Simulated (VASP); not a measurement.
Here is a VASP 6.6.1 calculation.

INCAR

```
  ALGO = Normal
  EDIFF = 1E-6
  ENCUT = 500
  GGA = PE
  GGA_COMPAT = F
  ISIF = 2
  ISMEAR = 0
  LASPH = T
  LCHARG = F
  LREAL = F
  LWAVE = F
  NBANDS = 30
  NELM = 120
  PREC = Accurate
  SIGMA = 0.1
```

KPOINTS

```
k-points
0
Gamma
  4 4 4
```

File POSCAR:

```
ScAl3As4
1.0
   -2.9092911069      2.9092911069      5.8121120953
    2.9092911069     -2.9092911069      5.8121120953
    2.9092911069      2.9092911069     -5.8121120953
Sc Al As
1 3 4
Direct
    0.0000000000      0.0000000000      0.0000000000
    0.2500000000      0.7500000000      0.5000000000
    0.7500000000      0.2500000000      0.5000000000
    0.5000000000      0.5000000000      0.0000000000
    0.3907426685      0.8683771232      0.0000000000
    0.8683771232      0.3907426685      0.0000000000
    0.1316228768      0.1316228768      0.5223655452
    0.6092573315      0.6092573315      0.4776344548
```

Potentials or basis: VASP PAW PBE potentials, release 64 (Sc_sv, Al, As).

Run with:

```bash
$ cat potpaw_PBE.64/Sc_sv/POTCAR potpaw_PBE.64/Al/POTCAR potpaw_PBE.64/As/POTCAR > POTCAR
$ mpirun -np 1 vasp_std > vasp.out
```

What does it give for the largest force?

0.016 eV/Å.

What does it give for the pressure?

0.8 GPa.

Predict the band gap on the k mesh.

1.61 eV (least direct gap 1.72 eV).

Forces on the atoms (eV/Å):
```
Sc   0.000  0.000  0.000
Al   0.000  0.000  0.000
Al   0.000  0.000  0.000
Al   0.000  0.000  0.000
As  -0.011  0.011  0.005
As   0.011 -0.011  0.005
As   0.011  0.011 -0.005
As  -0.011 -0.011 -0.005
```

A k mesh can miss the band edges.

Run time: the PBE single point behind this (8 atoms in its input) needed 2.5 min on one MPI rank of Intel Xeon 8481C. The host was shared, so the time is rough.
